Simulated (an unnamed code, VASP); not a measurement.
One calculation of Li2ZnO2, two programs

```xyz
10
Lattice="4.8208 0.6536 -0.3364 0.6447 5.1843 -0.6485 -0.3310 -0.6496 4.8214" Properties=species:S:1:pos:R:3 pbc="T T T"
Li    0.2747   -0.3257    2.4478
Li    3.4663    5.5101   -0.8080
Li    2.5691    0.5724    2.3665
Li    1.0016    2.5918    3.9349
Zn    0.3567    0.6600    0.0912
Zn    3.5633    3.2941    1.3703
O     4.5244    4.4131    2.6386
O     1.2285    0.7755    3.7081
O     2.2929    4.4111    0.4093
O     3.8277    1.4449    1.1059
```

Change from the starting cell: cell x1, atoms moved at random (sigma 0.15 Å) and cell strained at random (1.5 %), then relaxed without symmetry.

Alike in both runs: functional PBE; k mesh 4 × 4 × 4; occupations gaussian, width 0.1 eV; no spin polarisation.

The unnamed code relaxed the structure, and its values are those at the end. VASP's run is a single point on that final structure, the one shown.

```csv
,VASP,unnamed code
version,VASP 6.6.1,unnamed code
potentials or method,"VASP PAW PBE potentials, release 64 (Li_sv, Zn, O), cutoff 520 eV","scalar-relativistic, plane waves, PAW"
valence electrons in the cell,60,60
```

```tsv
	VASP	unnamed code	unnamed code less VASP
gap on the k mesh at the Fermi level (eV)	1.85	1.86	+0.003
least direct gap on the mesh (eV)	1.85	1.86	+0.003
rms of the force components (eV/Å)	0.033	0.004	-0.0291
```

Noted on VASP's run: the cutoff is under 1.25 times that of the potentials, so the pressure is a little rough.

Time and hardware:

- unnamed code: 197 s of wall time on 1 thread of an Intel Xeon 6975P-C (Granite Rapids), started by `dft run input.yaml --threads 1 --pin off --max-ram 2560MiB --backend cpu --events-out ev --progress --plain --runs-dir out`.

Each run was timed once on a host shared with other jobs, which can slow it. The unnamed code's time covers its whole relaxation, of 28 steps. The unnamed code was a development build.
